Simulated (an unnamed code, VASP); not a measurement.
One calculation of LuTa2, two programs

```xyz
3
Lattice="4.5282 0.0000 0.0000 -2.2641 3.9215 0.0000 0.0000 0.0000 3.5138" Properties=species:S:1:pos:R:3 pbc="T T T"
Lu    0.0000    0.0000    0.0000
Ta    0.0000    2.6144    0.0000
Ta    2.2641    1.3072    0.0000
```

Alike in both runs: task relaxation of cell and atoms; functional PBE; k mesh 6 × 6 × 6; occupations gaussian, width 0.1 eV; no spin polarisation.

|  | VASP | unnamed code |
| --- | --- | --- |
| version | VASP 6.6.1 | unnamed code |
| potentials or method | VASP PAW PBE potentials, release 64 (Lu, Ta_pv) | scalar-relativistic, plane waves, PAW |
| plane-wave cutoff (eV) | 600 | 420 |
| valence electrons in the cell | 47 | 51 |

The unnamed code gave:

| Property | Result |
| --- | --- |
| gap on the k mesh at the Fermi level, each at its own relaxed structure (eV) | none |
| relaxed volume (Å³/atom) | 21.67 |
| relaxed length of the cell vector where the two differ most in proportion (Å) | 5.109 |

Problem. What did VASP give for the same quantities?

Solution. gap on the k mesh at the Fermi level, each at its own relaxed structure (eV): none; relaxed volume (Å³/atom): 21.69; relaxed length of the cell vector where the two differ most in proportion (Å): 5.111.

A gap of «none» marks a metal or a gap that the smearing closes. VASP's potentials hold 47 valence electrons a cell and the unnamed code's 51, so a difference there can come from the potentials and not from the codes.

Spin-orbit coupling is off throughout.

Run times:

- unnamed code: 36 s of wall time on 1 thread of an Arm Neoverse V2, started by `dft run input.yaml --threads 1 --pin off --max-ram 2560MiB --backend cpu --events-out ev --progress --plain --runs-dir out`.

Each run was timed once on a host shared with other jobs, which can slow it. The unnamed code's time covers its whole relaxation, of 9 steps. The unnamed code was a development build.
